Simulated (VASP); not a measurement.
# Al (Fm-3m) in VASP: a series of runs

Runs on Al. Level: PBEsol. Tasks: single point, relaxation of cell and atoms.

Everything below comes from runs of VASP 6.6.1. Logs are shortened: lines on timing, memory, paths and dates and some standing lists are left out, and cuts for length are marked.

**1. The cell of the first run**

The structure is cubic, space group Fm-3m (No. 225). Conventional cell: a = 4.035 Å, b = 4.035 Å, c = 4.035 Å, α = 90.00°, β = 90.00°, γ = 90.00°. Within 3.8 Å of Al (site symmetry m-3m) lie 12 Al at 2.85 Å.

**2. Single point, PBEsol**

INCAR reads:

```
PREC = Accurate
ENCUT = 500
EDIFF = 1E-6
ISMEAR = -1
SIGMA = 0.08
LREAL = False
LASPH = True
NELM = 120
ALGO = Normal
ISIF = 2
LWAVE = False
LCHARG = False
GGA = PS
NBANDS = 8
GGA_COMPAT = False
```

KPOINTS reads:

```
regular mesh
0
Gamma
  16 16 16
```

POSCAR reads:

```
Al
1.0
    0.0000000000      2.0176100553      2.0176100553
    2.0176100553      0.0000000000      2.0176100553
    2.0176100553      2.0176100553      0.0000000000
Al
1
Direct
    0.0000000000      0.0000000000      0.0000000000
```

Potentials or basis: VASP PAW PBE potentials, release 64 (Al).

Command:

```
$ cat potpaw_PBE.64/Al/POTCAR > POTCAR
$ mpirun -np 1 vasp_std > vasp.out
```

OUTCAR:

```text
PREC = Accurate
   ENCUT = 500
   EDIFF = 1E-6
   ISMEAR = -1
   LREAL = False
   LASPH = True
   NELM = 120
   ISIF = 2
   GGA = PS

 ion  position               nearest neighbor table
   1  0.000  0.000  0.000-

  LATTYP: Found a face centered cubic cell.
 ALAT       =     4.0352201106

  Lattice vectors:

 A1 = (   0.0000000000,   2.0176100553,   2.0176100553)
 A2 = (   2.0176100553,   0.0000000000,   2.0176100553)
 A3 = (   2.0176100553,   2.0176100553,   0.0000000000)

Analysis of symmetry for initial positions (statically):
=====================================================================
 Subroutine PRICEL returns:
 Original cell was already a primitive cell.

 Routine SETGRP: Setting up the symmetry group for a
 face centered cubic supercell.

 Subroutine GETGRP returns: Found 48 space group operations
 (whereof 48 operations were pure point group operations)
 out of a pool of 48 trial point group operations.

The static configuration has the point symmetry O_h .

Analysis of symmetry for dynamics (positions and initial velocities):
=====================================================================
 Subroutine PRICEL returns:
 Original cell was already a primitive cell.

 Routine SETGRP: Setting up the symmetry group for a
 face centered cubic supercell.

 Subroutine GETGRP returns: Found 48 space group operations
 (whereof 48 operations were pure point group operations)
 out of a pool of 48 trial point group operations.

The dynamic configuration has the point symmetry O_h .

 Subroutine INISYM returns: Found 48 space group operations
 (whereof 48 operations are pure point group operations),
 and found     1 'primitive' translations

----------------------------------------------------------------------------------------

                                     Primitive cell

  volume of cell :      16.4264

  direct lattice vectors                    reciprocal lattice vectors
     0.000000000  2.017610055  2.017610055    -0.247817956  0.247817956  0.247817956
     2.017610055  0.000000000  2.017610055     0.247817956 -0.247817956  0.247817956
     2.017610055  2.017610055  0.000000000     0.247817956  0.247817956 -0.247817956

  length of vectors
     2.853331504  2.853331504  2.853331504     0.429233291  0.429233291  0.429233291

[... 77 lines left out ...]
   NELM   =    120;   NELMIN=  2; NELMDL= -5     # of ELM steps
   EDIFF  = 0.1E-05   stopping-criterion for ELM
   LREAL  =      F    real-space projection
   EDIFFG = 0.1E-04   stopping-criterion for IOM
   NSW    =      0    number of steps for IOM
   IBRION =     -1    ionic relax: 0-MD 1-quasi-New 2-CG
   NFREE  =      0    steps in history (QN), initial steepest desc. (CG)
   ISIF   =      2    stress and relaxation
   ISYM   =      2    0-nonsym 1-usesym 2-fastsym
   POTIM  = 0.5000    time-step for ionic-motion
   TEBEG  =    0.0;   TEEND  =   0.0 temperature during run
   PSTRESS=    0.0 pullay stress
   NELECT =       3.0000    total number of electrons
   NUPDOWN=      -1.0000    fix difference up-down
   EMIN   =  10.00;   EMAX   =-10.00  energy-range for DOS
   EFERMI =   0.00;   METHOD = LEGACY
   ISMEAR =    -1;   SIGMA  =   0.08  broadening in eV -4-tet -1-fermi 0-gaus
   EFERMI_NEDOS =   21; number of points for ismear=-14 and -15
   IALGO  =     38    algorithm
   IMIX   =      4    mixing-type and parameters
     AMIX     =   0.40;   BMIX     =  1.00
     AMIX_MAG =   1.60;   BMIX_MAG =  1.00
  volume/ion in A,a.u.               =      16.43       110.85
  Fermi-wavevector in a.u.,A,eV,Ry     =   0.928827  1.755228 11.738005  0.862719
  Thomas-Fermi vector in A             =   2.055045
   LORBIT       =      0    0 simple, 1 ext, 2 COOP (PROOUT), +10 PAW based schemes
   GGA     = PS    functional components
   LHFCALC =     F    Hartree Fock is set to
   AEXX    =    0.0000 exact exchange contribution
   IVDW    =     0    specifies the selected vdW correction
   LEPSILON=     F    determine dielectric tensor
   LRPA    =     F    only Hartree local field effects (RPA)
 non-spin polarized calculation
  energy-cutoff  :      500.00
  volume of cell :       16.43
 maximum number of plane-waves:       444
 NGX is ok and might be reduce to    24

 number of electron       3.0000000 magnetization

 Free energy of the ion-electron system (eV)
  ---------------------------------------------------
  ext. energy  EPLUGINS =         0.00000000
  ---------------------------------------------------
  free energy    TOTEN  =        -4.10000491 eV

  energy without entropy =       -4.09312063  energy(sigma->0) =       -4.09656277

 E-fermi :   8.0296     XC(G=0): -10.2732

 val. band max:        7.9972891582   @ k =  -0.2500   0.3125   0.1250
 cond. band min:       8.1101432778   @ k =   0.4375   0.4375   0.0000
 fundamental gap:      0.1128541196
 Fermi energy:         8.0296103219

 k-point     1 :       0.0000    0.0000    0.0000
  band No.  band energies     occupation
      1      -3.1643      2.00000
      2      20.6161      0.00000
      3      20.6161      0.00000
      4      20.6161      0.00000
      5      22.1414      0.00000
      6      22.1414      0.00000
      7      22.1414      0.00000
      8      24.5125      0.00000
[... 243 lines left out ...]
 k-point    24 :      -0.0625    0.0625    0.0000
  band No.  band energies     occupation
      1      -2.8806      2.00000
      2      17.7647      0.00000
      3      18.5107      0.00000
      4      20.8921      0.00000
      5      22.3163      0.00000
      6      23.1735      0.00000
      7      23.7960      0.00000
      8      25.4621      0.00000

 [... further k-points ...]

------------------------ aborting loop because EDIFF is reached ----------------------------------------

  FORCE on cell =-STRESS in cart. coord.  units (eV):
  Direction    XX          YY          ZZ          XY          YZ          ZX
  --------------------------------------------------------------------------------------
  -------------------------------------------------------------------------------------
  Total       -0.1171648     -0.1171648     -0.1171648      0.0000000      0.0000000      0.0000000
  in kB      -11.4278942    -11.4278942    -11.4278942      0.0000000      0.0000000      0.0000000
  external PRESSURE =     -11.4278942 kB  Pullay stress =       0.0000000 kB

 VOLUME and BASIS-vectors are now :
 -----------------------------------------------------------------------------
  energy-cutoff  :      500.00
  volume of cell :       16.43
      direct lattice vectors                 reciprocal lattice vectors
     0.000000000  2.017610055  2.017610055    -0.247817956  0.247817956  0.247817956
     2.017610055  0.000000000  2.017610055     0.247817956 -0.247817956  0.247817956
     2.017610055  2.017610055  0.000000000     0.247817956  0.247817956 -0.247817956

 POSITION                                       TOTAL-FORCE (eV/Angst)
 -----------------------------------------------------------------------------------
      0.00000      0.00000      0.00000        -0.000000     -0.000000     -0.000000
 -----------------------------------------------------------------------------------
    total drift:                               -0.000000      0.000000      0.000000

  FREE ENERGIE OF THE ION-ELECTRON SYSTEM (eV)
  ---------------------------------------------------
  free  energy   TOTEN  =        -4.1000049107 eV

  energy  without entropy=       -4.0931206337  energy(sigma->0) =       -4.09656277
```

OSZICAR:

```text
N       E                     dE             d eps       ncg     rms          rms(c)
DAV:   1    -0.261221415085E+01   -0.26122E+01   -0.87238E+02  2344   0.199E+02
DAV:   2    -0.412094487996E+01   -0.15087E+01   -0.14735E+01  3248   0.191E+01
DAV:   3    -0.412853169231E+01   -0.75868E-02   -0.75850E-02  2944   0.150E+00
DAV:   4    -0.412855290746E+01   -0.21215E-04   -0.21215E-04  3736   0.732E-02
DAV:   5    -0.412855292934E+01   -0.21878E-07   -0.22448E-07  2920   0.126E-03    0.140E+00
DAV:   6    -0.411152036449E+01    0.17033E-01   -0.22110E-03  3064   0.195E-01    0.795E-01
DAV:   7    -0.410002124430E+01    0.11499E-01   -0.60469E-03  3080   0.312E-01    0.168E-01
DAV:   8    -0.410000563824E+01    0.15606E-04   -0.19755E-05  3288   0.301E-02    0.937E-03
DAV:   9    -0.410000491065E+01    0.72759E-06   -0.36216E-07  3424   0.273E-03
   1 F= -.41000049E+01 E0= -.40965628E+01  d E =-.688428E-02
```

stdout:

```text
POSCAR found type information on POSCAR Al
 POSCAR found :  1 types and       1 ions
 scaLAPACK will be used
 -----------------------------------------------------------------------------
|                                                                             |
|                                                                             |
|     You enforced a specific xc type in the INCAR file but a different       |
|     I HOPE YOU KNOW WHAT YOU ARE DOING!                                     |
|                                                                             |
 -----------------------------------------------------------------------------

 LDA part: xc-table for (Slater+PW92), standard interpolation
 POSCAR, INCAR and KPOINTS ok, starting setup
 FFT: planning ... GRIDC
 FFT: planning ... GRID_SOFT
 FFT: planning ... GRID
 WAVECAR not read
 entering main loop
```

Run time: 7.7 s. Hardware: 1 thread of Intel Xeon 8481C, shared host; peak memory 0.14 GiB.

What came out:

```yaml
Free_energy: -4.1000 eV
Pressure: -1.1 GPa
Band_gap_on_the_k_mesh: zero (an odd number of electrons rules out a gap without spin polarisation)
```

Levels at points of the mesh, in eV from the Fermi level:
| k point | band 1 | band 2 | band 3 | band 4 | band 5 | band 6 |
| --- | --- | --- | --- | --- | --- | --- |
| (0.00, 0.00, 0.00) | -11.19 | 12.59 | 12.59 | 12.59 | 14.11 | 14.11 |
| (0.50, 0.00, 0.00) | -4.65 | -4.42 | 11.41 | 11.41 | 11.42 | 11.42 |
| (0.50, 0.50, 0.00) | -2.96 | -1.64 | 5.22 | 5.57 | 5.57 | 9.06 |

Caveat: the PAW data sets were made with another functional, which shifts forces and pressure a little.

**3. Relaxation of cell and atoms, PBEsol**

This run uses another cell than the first one, of 16.18 Å³/atom.

INCAR reads:

```
PREC     = Accurate       # precision mode
ENCUT    = 500            # plane-wave cutoff, eV
EDIFF    = 1E-7           # SCF threshold, eV
ISMEAR   = -1             # smearing method
SIGMA    = 0.08           # smearing width, eV
LREAL    = False          # projectors in reciprocal space
LASPH    = True           # aspherical terms in the spheres
NELM     = 120            # most SCF steps
ALGO     = Normal         # electronic algorithm
ISIF     = 3              # what is computed and relaxed
LWAVE    = False          # write WAVECAR
LCHARG   = False          # write CHGCAR
GGA      = PS             # functional
IBRION   = 2              # ionic algorithm
NSW      = 60             # ionic steps
EDIFFG   = -0.005         # ionic threshold
GGA_COMPAT= False        
NELMIN   = 4
```

KPOINTS reads:

```
regular mesh
0
Gamma
  17 17 17
```

POSCAR reads:

```
Al
1.0
    0.0000000000      2.0073479706      2.0073479706
    2.0073479706      0.0000000000      2.0073479706
    2.0073479706      2.0073479706      0.0000000000
Al
1
Direct
    0.0000000000      0.0000000000      0.0000000000
```

Potentials or basis: VASP PAW PBE potentials, release 64 (Al).

Command:

```
$ cat potpaw_PBE.64/Al/POTCAR > POTCAR
$ mpirun -np 1 vasp_std > vasp.out
```

OUTCAR:

```text
PREC = Accurate
   ENCUT = 500
   EDIFF = 1E-7
   ISMEAR = -1
   LREAL = False
   LASPH = True
   NELM = 120
   ISIF = 3
   GGA = PS
   IBRION = 2
   NSW = 60
   EDIFFG = -0.005
   NELMIN = 4

 ion  position               nearest neighbor table
   1  0.000  0.000  0.000-

  LATTYP: Found a face centered cubic cell.
 ALAT       =     4.0146959412

  Lattice vectors:

 A1 = (   0.0000000000,   2.0073479706,   2.0073479706)
 A2 = (   2.0073479706,   0.0000000000,   2.0073479706)
[... 418 lines left out ...]

 [... further k-points ...]

------------------------ aborting loop because EDIFF is reached ----------------------------------------

  FORCE on cell =-STRESS in cart. coord.  units (eV):
  Direction    XX          YY          ZZ          XY          YZ          ZX
  --------------------------------------------------------------------------------------
  -------------------------------------------------------------------------------------
  Total       -0.0015730     -0.0015730     -0.0015730     -0.0000000      0.0000000      0.0000000
  in kB       -0.1556284     -0.1556284     -0.1556284     -0.0000000      0.0000000      0.0000000
  external PRESSURE =      -0.1556284 kB  Pullay stress =       0.0000000 kB

 VOLUME and BASIS-vectors are now :
 -----------------------------------------------------------------------------
  energy-cutoff  :      500.00
  volume of cell :       16.19
      direct lattice vectors                 reciprocal lattice vectors
     0.000000000  2.008061804  2.008061804    -0.248996320  0.248996320  0.248996320
     2.008061804 -0.000000000  2.008061804     0.248996320 -0.248996320  0.248996320
     2.008061804  2.008061804 -0.000000000     0.248996320  0.248996320 -0.248996320

 POSITION                                       TOTAL-FORCE (eV/Angst)
 -----------------------------------------------------------------------------------
      0.00000      0.00000      0.00000         0.000000      0.000000     -0.000000
 -----------------------------------------------------------------------------------
    total drift:                               -0.000000      0.000000      0.000000

  FREE ENERGIE OF THE ION-ELECTRON SYSTEM (eV)
  ---------------------------------------------------
  free  energy   TOTEN  =        -4.0987232337 eV

  energy  without entropy=       -4.0905652693  energy(sigma->0) =       -4.09464425

 reached required accuracy - stopping structural energy minimisation
```

It took 9.8 s on 1 thread of Intel Xeon 8481C, shared host; peak memory 0.14 GiB.

Results:

| Item | Value |
| --- | --- |
| Free energy | -4.0987 eV |
| Relaxed volume | 16.19 Å³/atom |
| Relaxed cell | a = 2.840 Å, b = 2.840 Å, c = 2.840 Å, α = 60.00°, β = 60.00°, γ = 60.00° |
| Space group after relaxing (to 0.1 Å) | Fm-3m (No. 225) |
| Energy gained by relaxing | 0.0 meV/atom |
| Ionic steps | 2 |
| Pressure after relaxing | 0.0 GPa |
| Band gap on the k mesh | zero (an odd number of electrons rules out a gap without spin polarisation) |

Final structure:
```xyz
1
Lattice="0.0000 2.0081 2.0081 2.0081 0.0000 2.0081 2.0081 2.0081 0.0000" Properties=species:S:1:pos:R:3 pbc="T T T"
Al    0.0000    0.0000    0.0000
```

Caveat: the PAW data sets were made with another functional, which shifts forces and pressure a little.

(Continued in part 2 of 2.)

The gap in the log of VASP goes by the Fermi energy; the results here count the filled bands.